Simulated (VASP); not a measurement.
# PC2 (P-3m1) in VASP: a series of runs

The runs below take PC2 through single point, with PBE+D3(BJ).

Everything below comes from runs of VASP 6.6.1. Logs are shortened: lines on timing, memory, paths and dates and some standing lists are left out, and cuts for length are marked.

### Step 1. The cell of the first run

Symmetry: P-3m1, No. 164, trigonal system. The conventional cell has a = 2.857 Å, b = 2.857 Å, c = 3.417 Å, α = 90.00°, β = 90.00°, γ = 120.00°. Within 2.6 Å of P (site symmetry -3m) lie 6 C at 1.93 Å. Within 2.7 Å of C (site symmetry 3m) lie 3 P at 1.93 Å and 6 C at 2.17 to 2.60 Å.

The cell was generated, and may not be a known phase.

### Step 2. Single point, PBE+D3(BJ)

Contents of INCAR:

```
SYSTEM = PC2
PREC     = Accurate       ! precision mode
ENCUT    = 600            ! plane-wave cutoff, eV
EDIFF    = 1E-6           ! SCF threshold, eV
ISMEAR   = 0              ! smearing method
SIGMA    = 0.1            ! smearing width, eV
LREAL    = .False.        ! projectors in reciprocal space
LASPH    = .True.         ! aspherical terms in the spheres
NELM     = 120            ! most SCF steps
ALGO     = Normal         ! electronic algorithm
ISIF     = 2              ! what is computed and relaxed
LWAVE    = .False.        ! write WAVECAR
LCHARG   = .False.        ! write CHGCAR
GGA      = PE             ! functional
IVDW     = 12             ! dispersion correction
NBANDS   = 14             ! bands
GGA_COMPAT= .False.
```

Contents of KPOINTS:

```
Automatic mesh
0
Gamma
  6 6 6
  0 0 0
```

Contents of POSCAR:

```
PC2
1.0
    2.8574575390      0.0000000000      0.0000000000
   -1.4287287695      2.4746308190      0.0000000000
    0.0000000000      0.0000000000      3.4167352446
P C
1 2
Direct
    0.0000000000      0.0000000000      0.0000000000
    0.3333333333      0.6666666667      0.7054265606
    0.6666666667      0.3333333333      0.2945734394
```

Potentials or basis: VASP PAW PBE potentials, release 64 (P, C).

The run is started by

```
$ cat potpaw_PBE.64/P/POTCAR potpaw_PBE.64/C/POTCAR > POTCAR
$ mpirun -np 1 vasp_std > vasp.out
```

OUTCAR:

```text
SYSTEM = PC2
   PREC = Accurate
   ENCUT = 600
   EDIFF = 1E-6
   ISMEAR = 0
   LREAL = .False.
   LASPH = .True.
   NELM = 120
   ISIF = 2
   GGA = PE
   IVDW = 12
 IVDW          = 12

 ion  position               nearest neighbor table
   1  0.000  0.000  0.000-   2 1.93   3 1.93   2 1.93   3 1.93   3 1.93   2 1.93
   2  0.333  0.667  0.705-   1 1.93   1 1.93   1 1.93
   3  0.667  0.333  0.295-   1 1.93   1 1.93   1 1.93

  LATTYP: Found a hexagonal cell.
 ALAT       =     2.8574575390
 C/A-ratio  =     1.1957256400

  Lattice vectors:

 A1 = (   2.8574575390,   0.0000000000,   0.0000000000)
 A2 = (  -1.4287287695,   2.4746308190,   0.0000000000)
 A3 = (   0.0000000000,   0.0000000000,   3.4167352446)

Analysis of symmetry for initial positions (statically):
=====================================================================
 Subroutine PRICEL returns:
 Original cell was already a primitive cell.

 Routine SETGRP: Setting up the symmetry group for a
 hexagonal supercell.

 Subroutine GETGRP returns: Found 12 space group operations
 (whereof 12 operations were pure point group operations)
 out of a pool of 24 trial point group operations.

The static configuration has the point symmetry D_3d.

Analysis of symmetry for dynamics (positions and initial velocities):
=====================================================================
 Subroutine PRICEL returns:
 Original cell was already a primitive cell.

 Routine SETGRP: Setting up the symmetry group for a
 hexagonal supercell.

 Subroutine GETGRP returns: Found 12 space group operations
 (whereof 12 operations were pure point group operations)
 out of a pool of 24 trial point group operations.

The dynamic configuration has the point symmetry D_3d.

 Subroutine INISYM returns: Found 12 space group operations
 (whereof 12 operations are pure point group operations),
 and found     1 'primitive' translations

----------------------------------------------------------------------------------------

                                     Primitive cell

  volume of cell :      24.1603

  direct lattice vectors                    reciprocal lattice vectors
     2.857457539  0.000000000  0.000000000     0.349961456  0.202050341  0.000000000
    -1.428728769  2.474630819  0.000000000     0.000000000  0.404100681  0.000000000
     0.000000000  0.000000000  3.416735245     0.000000000  0.000000000  0.292677052

  length of vectors
[... 95 lines left out ...]
   NELECT =      13.0000    total number of electrons
   NUPDOWN=      -1.0000    fix difference up-down
   EMIN   =  10.00;   EMAX   =-10.00  energy-range for DOS
   EFERMI =   0.00;   METHOD = LEGACY
   ISMEAR =     0;   SIGMA  =   0.10  broadening in eV -4-tet -1-fermi 0-gaus
   EFERMI_NEDOS =   21; number of points for ismear=-14 and -15
   IALGO  =     38    algorithm
   IMIX   =      4    mixing-type and parameters
     AMIX     =   0.40;   BMIX     =  1.00
     AMIX_MAG =   1.60;   BMIX_MAG =  1.00
  volume/ion in A,a.u.               =       8.05        54.35
  Fermi-wavevector in a.u.,A,eV,Ry     =   1.331544  2.516253 24.123248  1.773009
  Thomas-Fermi vector in A             =   2.460547
   LORBIT       =      0    0 simple, 1 ext, 2 COOP (PROOUT), +10 PAW based schemes
   GGA     = PE    functional components
   LHFCALC =     F    Hartree Fock is set to
   AEXX    =    0.0000 exact exchange contribution
   IVDW    =    12    specifies the selected vdW correction
   LEPSILON=     F    determine dielectric tensor
   LRPA    =     F    only Hartree local field effects (RPA)
 non-spin polarized calculation
 Gauss-broadening in eV      SIGMA  =   0.10
  energy-cutoff  :      600.00
  volume of cell :       24.16
 maximum number of plane-waves:       818
 NGX is ok and might be reduce to    24

 number of electron      13.0000000 magnetization

 Free energy of the ion-electron system (eV)
  ---------------------------------------------------
  ext. energy  EPLUGINS =         0.00000000
  ---------------------------------------------------
  free energy    TOTEN  =       -18.25330989 eV

  energy without entropy =      -18.24872231  energy(sigma->0) =      -18.25101610

 E-fermi :  10.2162     XC(G=0): -12.7148

 val. band max:       10.1585222837   @ k =   0.1667  -0.0000   0.5000
 cond. band min:      10.2252806874   @ k =   0.1667   0.1667   0.0000
 fundamental gap:      0.0667584037
 Fermi energy:        10.2161579044

 k-point     1 :       0.0000    0.0000    0.0000
  band No.  band energies     occupation
      1      -9.1244      2.00000
      2       1.0067      2.00000
      3       2.8376      2.00000
      4       8.8393      2.00000
      5       8.8393      2.00000
      6       9.4918      2.00000
      7       9.4918      2.00000
      8      15.6891      0.00000
      9      15.7801      0.00000
     10      16.5127      0.00000
     11      18.9102      0.00000
     12      18.9102      0.00000
     13      23.5986      0.00000
     14      23.5986      0.00000
[... 377 lines left out ...]
      1      -6.3743      2.00000
      2      -1.9400      2.00000
      3       3.6377      2.00000
      4       3.9426      2.00000
      5       7.4313      2.00000
      6       7.9401      2.00000
      7      10.0203      1.99438
      8      13.2736      0.00000
      9      16.7124      0.00000
     10      18.4056      0.00000
     11      19.2467      0.00000
     12      21.2897      0.00000
     13      22.3739      0.00000
     14      24.5374      0.00000

 [... further k-points ...]

------------------------ aborting loop because EDIFF is reached ----------------------------------------

 Edisp (eV)   -0.91660

 E8    (eV) :    -0.3082

  FORCE on cell =-STRESS in cart. coord.  units (eV):
  Direction    XX          YY          ZZ          XY          YZ          ZX
  --------------------------------------------------------------------------------------
  -------------------------------------------------------------------------------------
  Total      -0.12455    -0.12455    -0.09342    -0.00000     0.00000     0.00000
  in kB      -8.25957    -8.25957    -6.19489    -0.00000     0.00000     0.00000
  external pressure =       -7.57 kB  Pullay stress =        0.00 kB

 VOLUME and BASIS-vectors are now :
 -----------------------------------------------------------------------------
  energy-cutoff  :      600.00
  volume of cell :       24.16
      direct lattice vectors                 reciprocal lattice vectors
     2.857457539  0.000000000  0.000000000     0.349961456  0.202050341  0.000000000
    -1.428728769  2.474630819  0.000000000     0.000000000  0.404100681  0.000000000
     0.000000000  0.000000000  3.416735245     0.000000000  0.000000000  0.292677052

 POSITION                                       TOTAL-FORCE (eV/Angst)
 -----------------------------------------------------------------------------------
      0.00000      0.00000      0.00000        -0.000000      0.000000      0.000000
     -0.00000      1.64975      2.41026        -0.000000      0.000000      0.000384
      1.42873      0.82488      1.00648         0.000000     -0.000000     -0.000384
 -----------------------------------------------------------------------------------
    total drift:                                0.000000     -0.000000      0.000000

  FREE ENERGIE OF THE ION-ELECTRON SYSTEM (eV)
  ---------------------------------------------------
  free  energy   TOTEN  =       -19.1699092236 eV

  energy  without entropy=      -19.1653216423  energy(sigma->0) =      -19.16761543
```

Wall time 8.6 s (1 thread of Intel Xeon (Emerald Rapids), shared host); peak memory 0.15 GiB.

Results:

```yaml
Free_energy: -19.1699 eV
Pressure: -0.8 GPa
Band_gap_on_the_k_mesh: zero (an odd number of electrons rules out a gap without spin polarisation)
Dispersion_energy_per_atom: -0.306 eV
```

Levels at points of the mesh, in eV from the Fermi level:
```tsv
k point	band 3	band 4	band 5	band 6	band 7	band 8	band 9	band 10
(0.00, 0.00, 0.00)	-7.38	-1.38	-1.38	-0.72	-0.72	5.47	5.56	6.30
(0.50, 0.00, 0.00)	-5.70	-5.34	-4.51	-3.35	-1.34	1.87	3.21	8.66
(0.00, 0.00, 0.50)	-0.99	-0.99	-0.27	0.08	0.08	3.01	5.58	5.58
(0.50, 0.00, 0.50)	-10.09	-9.19	-3.60	-1.92	-0.75	1.12	7.13	9.57
```

Caveat: the k points lie up to 0.42 Å⁻¹ apart, too coarse for converged energies and pressures of a metal; an odd number of electrons without spin polarisation forces a metal; a magnetic or distorted state may lie lower.

### Step 3. Single point, PBE+D3(BJ), collinear spin

This run uses another cell than the first one, of 16.08 Å³/atom.

Contents of INCAR:

```
  PREC = Accurate
  ENCUT = 600
  EDIFF = 1E-6
  ISMEAR = 0
  SIGMA = 0.1
  LREAL = False
  LASPH = True
  NELM = 200
  ALGO = Normal
  ISIF = 2
  LWAVE = False
  LCHARG = False
  ISPIN = 2
  MAGMOM = 0 1 1
  LORBIT = 11
  GGA = PE
  IVDW = 12
  NBANDS = 18
  GGA_COMPAT = False
```

Contents of KPOINTS:

```
Automatic mesh
0
Gamma
  6 6 4
```

Contents of POSCAR:

```
PC2
1.0
    3.7079258900      0.0000000000      0.0000000000
   -1.8539629500      3.2111580200      0.0000000000
    0.0000000000      0.0000000000      4.0506505800
P C
1 2
Direct
    0.0000000000      0.0000000000      0.0000000000
    0.3333333300      0.6666666700      0.6726263200
    0.6666666700      0.3333333300      0.3273736800
```

Potentials or basis: VASP PAW PBE potentials, release 64 (P, C).

The run is started by

```
$ cat potpaw_PBE.64/P/POTCAR potpaw_PBE.64/C/POTCAR > POTCAR
$ mpirun -np 1 vasp_std > vasp.out
```

Wall time 43 s (1 thread of Intel Xeon 8481C, shared host); peak memory 0.21 GiB.

The run converged. Its results:

- Free energy: -14.0977 eV
- Pressure: -29.2 GPa
- Largest force: 0.586 eV/Å
- Net moment: 0.00 μB per cell
- Valence electrons inside the program's atomic spheres: P 2.20; C 1.98
- Dispersion energy per atom: -0.223 eV

Forces on the atoms (eV/Å):
```
P    0.000  0.000  0.000
C    0.000  0.000  0.586
C    0.000  0.000 -0.586
```

Stress tensor (GPa, compression positive):
```
-32.26   0.00   0.00
  0.00 -32.26   0.00
  0.00   0.00 -23.11
```

Levels at points of the mesh, in eV from the Fermi level:
Spin up:
```tsv
k point	band 3	band 4	band 5	band 6	band 7	band 8	band 9	band 10
(0.00, 0.00, 0.00)	-6.07	-0.53	-0.53	-0.41	-0.41	0.41	0.66	3.60
(0.50, 0.00, 0.00)	-6.66	-2.76	-1.80	-1.48	-0.86	2.01	2.76	3.37
(0.00, 0.00, 0.50)	-3.82	-0.76	-0.76	0.32	1.06	1.06	1.62	1.96
(0.50, 0.00, 0.50)	-8.21	-4.63	-1.41	-0.86	-0.65	-0.51	3.35	4.80
```
Spin down:
| k point | band 2 | band 3 | band 4 | band 5 | band 6 | band 7 | band 8 | band 9 | band 10 | band 11 |
| --- | --- | --- | --- | --- | --- | --- | --- | --- | --- | --- |
| (0.00, 0.00, 0.00) | -7.08 | -6.07 | -0.53 | -0.53 | -0.41 | -0.41 | 0.41 | 0.66 | 3.60 | 4.33 |
| (0.50, 0.00, 0.00) | -9.68 | -6.66 | -2.76 | -1.80 | -1.48 | -0.86 | 2.01 | 2.76 | 3.37 | 3.79 |
| (0.00, 0.00, 0.50) | -10.34 | -3.82 | -0.76 | -0.76 | 0.32 | 1.06 | 1.06 | 1.62 | 1.96 | 2.38 |
| (0.50, 0.00, 0.50) | -8.55 | -8.21 | -4.63 | -1.41 | -0.86 | -0.65 | -0.51 | 3.35 | 4.80 | 4.91 |

Caveat: the k points lie up to 0.39 Å⁻¹ apart.

### Step 4. Single point, PBE+D3(BJ)

This run uses another cell than the first one, of 8.08 Å³/atom.

Contents of INCAR:

```
SYSTEM = PC2
ALGO = Normal ; EDIFF = 1E-6
ENCUT = 600 ; GGA = PE
GGA_COMPAT = .False. ; ISIF = 2
ISMEAR = 0 ; IVDW = 12
LASPH = .True. ; LCHARG = .True.
LELF = .True. ; LREAL = .False.
LVHAR = .True. ; LWAVE = .False.
NBANDS = 14 ; NELM = 120
PREC = Accurate ; SIGMA = 0.1
```

Contents of KPOINTS:

```
k-points
0
Gamma
  18 18 14
  0 0 0
```

Contents of POSCAR:

```
PC2
1.0
    2.8581818168      0.0000000000      0.0000000000
   -1.4290909084      2.4752580620      0.0000000000
    0.0000000000      0.0000000000      3.4252199993
P C
1 2
Direct
    0.0000000000      0.0000000000      0.0000000000
    0.3333333333      0.6666666667      0.7047193064
    0.6666666667      0.3333333333      0.2952806936
```

Potentials or basis: VASP PAW PBE potentials, release 64 (P, C).

The run is started by

```
$ cat potpaw_PBE.64/P/POTCAR potpaw_PBE.64/C/POTCAR > POTCAR
$ mpirun -np 1 vasp_std > vasp.out
```

OUTCAR:

```text
SYSTEM = PC2
   EDIFF = 1E-6
   ENCUT = 600
   GGA = PE
   ISIF = 2
   ISMEAR = 0
   IVDW = 12
   LASPH = .True.
   LREAL = .False.
   NELM = 120
   PREC = Accurate
 IVDW          = 12

 ion  position               nearest neighbor table
   1  0.000  0.000  0.000-   2 1.94   3 1.94   3 1.94   2 1.94   3 1.94   2 1.94
   2  0.333  0.667  0.705-   1 1.94   1 1.94   1 1.94
   3  0.667  0.333  0.295-   1 1.94   1 1.94   1 1.94

  LATTYP: Found a hexagonal cell.
 ALAT       =     2.8581818168
 C/A-ratio  =     1.1983912217

  Lattice vectors:

 A1 = (   2.8581818168,   0.0000000000,   0.0000000000)
 A2 = (  -1.4290909084,   2.4752580620,   0.0000000000)
 A3 = (   0.0000000000,   0.0000000000,   3.4252199993)

Analysis of symmetry for initial positions (statically):
=====================================================================
 Subroutine PRICEL returns:
 Original cell was already a primitive cell.

 Routine SETGRP: Setting up the symmetry group for a
 hexagonal supercell.

 Subroutine GETGRP returns: Found 12 space group operations
 (whereof 12 operations were pure point group operations)
[... 182 lines left out ...]
      7       9.4788      2.00000
      8      15.6406      0.00000
      9      15.7397      0.00000
     10      16.4850      0.00000
     11      18.8361      0.00000
     12      18.8361      0.00000
     13      23.5411      0.00000
     14      23.5411      0.00000
[... 377 lines left out ...]
      1      -4.7812      2.00000
      2      -2.5461      2.00000
      3       2.5262      2.00000
      4       5.3370      2.00000
      5       6.3509      2.00000
      6       6.9711      2.00000
      7       9.3884      2.00000
      8      11.2580      0.00000
      9      14.2728      0.00000
     10      17.0865      0.00000
     11      20.3177      0.00000
     12      20.9651      0.00000
     13      23.9023      0.00000
     14      24.4712      0.00000

 [... further k-points ...]

------------------------ aborting loop because EDIFF is reached ----------------------------------------

 Edisp (eV)   -0.91385

 E8    (eV) :    -0.3072

  FORCE on cell =-STRESS in cart. coord.  units (eV):
  Direction    XX          YY          ZZ          XY          YZ          ZX
  --------------------------------------------------------------------------------------
  -------------------------------------------------------------------------------------
  Total      -0.08803    -0.08803    -0.06461     0.00000     0.00000     0.00000
  in kB      -5.82002    -5.82002    -4.27187     0.00000     0.00000     0.00000
  external pressure =       -5.30 kB  Pullay stress =        0.00 kB

 VOLUME and BASIS-vectors are now :
 -----------------------------------------------------------------------------
  energy-cutoff  :      600.00
  volume of cell :       24.23
      direct lattice vectors                 reciprocal lattice vectors
     2.858181817  0.000000000  0.000000000     0.349872774  0.201999140  0.000000000
    -1.429090908  2.475258062  0.000000000     0.000000000  0.403998280  0.000000000
     0.000000000  0.000000000  3.425219999     0.000000000  0.000000000  0.291952050

 POSITION                                       TOTAL-FORCE (eV/Angst)
 -----------------------------------------------------------------------------------
      0.00000      0.00000      0.00000         0.000000      0.000000      0.000000
     -0.00000      1.65017      2.41382        -0.000000      0.000000      0.015342
      1.42909      0.82509      1.01140         0.000000      0.000000     -0.015342
 -----------------------------------------------------------------------------------
    total drift:                                0.000000     -0.000000      0.000000

  FREE ENERGIE OF THE ION-ELECTRON SYSTEM (eV)
  ---------------------------------------------------
  free  energy   TOTEN  =       -19.1223341063 eV

  energy  without entropy=      -19.1171157213  energy(sigma->0) =      -19.11972491
```

OSZICAR:

```text
N       E                     dE             d eps       ncg     rms          rms(c)
DAV:   1     0.219979111167E+02    0.21998E+02   -0.67537E+03 12912   0.907E+02
DAV:   2    -0.172453850457E+02   -0.39243E+02   -0.36314E+02 17598   0.160E+02
DAV:   3    -0.186878213766E+02   -0.14424E+01   -0.14268E+01 15900   0.249E+01
DAV:   4    -0.186944650193E+02   -0.66436E-02   -0.66406E-02 15114   0.201E+00
DAV:   5    -0.186945029603E+02   -0.37941E-04   -0.37939E-04 15692   0.141E-01    0.980E+00
DAV:   6    -0.182409994295E+02    0.45350E+00   -0.49748E-01 14006   0.509E+00    0.548E+00
DAV:   7    -0.182068140803E+02    0.34185E-01   -0.18445E-01 16222   0.280E+00    0.143E+00
DAV:   8    -0.182078595628E+02   -0.10455E-02   -0.87674E-03 14096   0.649E-01    0.409E-01
DAV:   9    -0.182084573079E+02   -0.59775E-03   -0.11527E-03 15200   0.259E-01    0.796E-02
DAV:  10    -0.182084761916E+02   -0.18884E-04   -0.74442E-05 16404   0.611E-02    0.286E-02
DAV:  11    -0.182084841465E+02   -0.79548E-05   -0.15552E-05 14492   0.310E-02    0.585E-03
DAV:  12    -0.182084839186E+02    0.22791E-06   -0.74982E-07 10142   0.717E-03
   1 F= -.19122334E+02 E0= -.19119725E+02  d E =-.521838E-02
```

stdout:

```text
POSCAR found type information on POSCAR P C
 POSCAR found :  2 types and       3 ions
 scaLAPACK will be used
 LDA part: xc-table for (Slater+PW92), standard interpolation
 POSCAR, INCAR and KPOINTS ok, starting setup
 FFT: planning ... GRIDC
 FFT: planning ... GRID_SOFT
 FFT: planning ... GRID
 WAVECAR not read
 entering main loop
```

Run time: 1.9 min. Hardware: 1 thread of Intel Xeon 8481C, shared host; peak memory 0.29 GiB.

What came out:

| Quantity | Value |
| --- | --- |
| Free energy | -19.1223 eV |
| Pressure | -0.5 GPa |
| Largest force | 0.015 eV/Å |
| Band gap on the k mesh | zero (an odd number of electrons rules out a gap without spin polarisation) |
| Dispersion energy per atom | -0.305 eV |

Forces in eV/Å, atoms in the order of the input:
```
P    0.000  0.000  0.000
C    0.000  0.000  0.015
C    0.000  0.000 -0.015
```

Caveat: an odd number of electrons without spin polarisation forces a metal; a magnetic or distorted state may lie lower.

### Step 5. Overview

| spin | cell | k mesh | gap on the mesh (eV) | pressure (GPa) | largest force (eV/Å) |
| --- | --- | --- | --- | --- | --- |
| off | a = 2.857, b = 2.857, c = 3.417 Å, angles 90.0, 90.0, 120.0°, 3 atoms, atomic positions A | 6 × 6 × 6 | none | -0.8 | - |
| collinear | a = 3.708, b = 3.708, c = 4.051 Å, angles 90.0, 90.0, 120.0°, 3 atoms, atomic positions B | 6 × 6 × 4 | none | -29.2 | 0.59 |
| off | a = 2.858, b = 2.858, c = 3.425 Å, angles 90.0, 90.0, 120.0°, 3 atoms, atomic positions C | 18 × 18 × 14 | none | -0.5 | 0.02 |

Alike in all rows: task single point; level PBE+D3(BJ); potentials or basis VASP PAW PBE potentials, release 64 (P, C); cutoff (eV) 600; smearing gaussian 0.1 eV.

Caveats: some runs use coarse meshes; an odd number of electrons without spin polarisation forces a metal (at least some runs); a magnetic or distorted state may lie lower (at least some runs).

Absolute energies hang on the potentials; compare differences alone.

The gap in the log of VASP goes by the Fermi energy; the results here count the filled bands.